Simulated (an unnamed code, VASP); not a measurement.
One calculation of Li3HS, two programs

The input POSCAR:

```
Li3HS
1.0
    3.8011716747      0.0000000000      0.0000000000
    0.0000000000      3.8011716747      0.0000000000
    0.0000000000      0.0000000000      3.8011716747
S H Li
1 1 3
Direct
    0.5000000000      0.5000000000      0.5000000000
    0.0000000000      0.0000000000      0.0000000000
    0.5000000000      0.0000000000      0.0000000000
    0.0000000000      0.5000000000      0.0000000000
    0.0000000000      0.0000000000      0.5000000000
```

The input INCAR.step1:

```
SYSTEM = Li3HS
  ALGO = Normal
  EDIFF = 1E-4
  ENCUT = 600
  GGA = PE
  ISMEAR = 0
  LASPH = .True.
  LCHARG = .False.
  LREAL = .False.
  LWAVE = .True.
  NELM = 100
  PREC = Accurate
  SIGMA = 0.02
```

The input INCAR.step2:

```
SYSTEM = Li3HS
  ALGO = Normal
  EDIFF = 1E-7
  EDIFFG = -0.005
  ENCUT = 600
  IBRION = 2
  ISIF = 3
  ISMEAR = 0
  ISTART = 1
  LASPH = .True.
  LCHARG = .False.
  LMIXTAU = .True.
  LREAL = .False.
  LWAVE = .False.
  METAGGA = R2SCAN
  NELM = 100
  NSW = 70
  PREC = Accurate
  SIGMA = 0.02
```

File KPOINTS:

```
k-points
0
Gamma
  6 6 6
  0 0 0
```

Input for the unnamed code:

```yaml
crystal:
  lattice:
    - [3.8011716747, 0.0, 0.0]
    - [0.0, 3.8011716747, 0.0]
    - [0.0, 0.0, 3.8011716747]
  atoms:
    - { symbol: S, position: [0.5, 0.5, 0.5] }
    - { symbol: H, position: [0.0, 0.0, 0.0] }
    - { symbol: Li, position: [0.5, 0.0, 0.0] }
    - { symbol: Li, position: [0.0, 0.5, 0.0] }
    - { symbol: Li, position: [0.0, 0.0, 0.5] }
basis:
  ecutwfc: 500
kpoints:
  mp_grid: { grid: [6, 6, 6] }
hamiltonian:
  xc: r2scan
scf:
  occupations: { method: gaussian, width: 0.02 }
output:
  forces: true
  stress: true
  eigenvalues: true
relax:
  adjacent_minimum: "off"
  f_tol: 0.005
  max_steps: 50
  cell: { stress_tol: 0.05 }
```

Alike in both runs: task relaxation of cell and atoms; functional r2SCAN; k mesh 6 × 6 × 6; occupations gaussian, width 0.02 eV; no spin polarisation.

```csv
,VASP,unnamed code
version,VASP 6.6.1,unnamed code
potentials or method,"VASP PAW PBE potentials, release 64 (S, H, Li_sv)","scalar-relativistic, plane waves, PAW"
plane-wave cutoff (eV),600,500
valence electrons in the cell,16,16
```

```csv
,VASP,unnamed code,unnamed code less VASP
"gap on the k mesh at the Fermi level, each at its own relaxed structure (eV)",5.08,4.93,-0.148
relaxed volume (Å³/atom),10.82,10.91,+0.085
relaxed length of the cell vector where the two differ most in proportion (Å),3.783,3.792,+0.0099
```

VASP's potentials were made for PBE, not for r2SCAN.

Noted on VASP's run: the cutoff is under 1.25 times that of the potentials, so the pressure is a little rough.

How long it took:

|  | unnamed code | VASP |
| --- | --- | --- |
| wall time | 5.1 s | not given |
| run on | 1 thread | 1 core |
| processor | Intel Xeon 6975P-C (Granite Rapids) | Intel Xeon Platinum 8259CL (Skylake/Cascade Lake) |
| launch command | `dft run input.yaml --threads 1 --pin off --max-ram 2560MiB --backend cpu --events-out ev --progress --plain --runs-dir out` | `mpirun -np 1 vasp_std > vasp.out` |

Each time is that of a single run on a host shared with other jobs, which can slow it. The unnamed code's time covers its whole relaxation, of 4 steps. The unnamed code was a development build.
